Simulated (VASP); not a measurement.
Here is a VASP 6.6.1 calculation.

POSCAR

```
RbCd4P3
1.0
    4.4488668900     -0.0021336300      0.0087202300
   -0.0021336300      4.4330342200     -0.0008528500
    0.0216300200     -0.0021164700     10.9915085400
Rb Cd P
1 4 3
Direct
    0.9980760000      0.9480970000      0.5138870000
    0.0508460000      0.6030820000      0.1520270000
    0.5111470000      0.0019390000      0.1591860000
    0.9962000000      0.4560880000      0.8457940000
    0.5171950000      0.9669290000      0.8438330000
    0.4328040000      0.5065130000      0.3254860000
    0.5052260000      0.5406230000      0.7198700000
    0.0279720000      0.0374980000      0.0030700000
```

File INCAR.step1:

```
SYSTEM = RbCd4P3
PREC = Accurate ; ENCUT = 520
ISMEAR = 1 ; SIGMA = 0.014
LREAL = .False. ; LASPH = .True.
NELM = 100 ; NBANDS = 46
GGA = PE ; ALGO = Normal
EDIFF = 1E-4 ; LWAVE = .True.
LCHARG = .False.
```

The input INCAR.step2:

```
SYSTEM = RbCd4P3
PREC = Accurate ; ENCUT = 520
EDIFF = 1E-6 ; ISMEAR = 1
SIGMA = 0.014 ; LREAL = .False.
LASPH = .True. ; NELM = 100
ALGO = Normal ; ISIF = 2
LWAVE = .False. ; LCHARG = .False.
METAGGA = R2SCAN ; LMIXTAU = .True.
NBANDS = 46 ; ISTART = 1
```

File KPOINTS:

```
Automatic mesh
0
Gamma
  4 4 2
  0.5 0 0.5
```

Potentials or basis: VASP PAW PBE potentials, release 64 (Rb_sv, Cd, P).

Launch:

```bash
$ cat potpaw_PBE.64/Rb_sv/POTCAR potpaw_PBE.64/Cd/POTCAR potpaw_PBE.64/P/POTCAR > POTCAR
$ cp INCAR.step1 INCAR
$ mpirun -np 1 vasp_std > vasp.out
$ cp INCAR.step2 INCAR
$ mpirun -np 1 vasp_std > vasp.out
```

(1) Estimate the band gap on the k mesh.

(2) Predict the pressure.

(3) What does it give for the largest force?

Answers

(1) 0.97 eV.

(2) -0.1 GPa.

(3) 2.141 eV/Å.

Caveat: the PAW data sets were made with another functional, which shifts forces and pressure a little; a shifted mesh leaves out Γ, where band edges can lie.

Timing: the r2SCAN single point behind this (8 atoms in its input) took 4.4 min (wall time) on one MPI rank of Intel Xeon 6975P-C (Granite Rapids). The host was shared with other jobs.
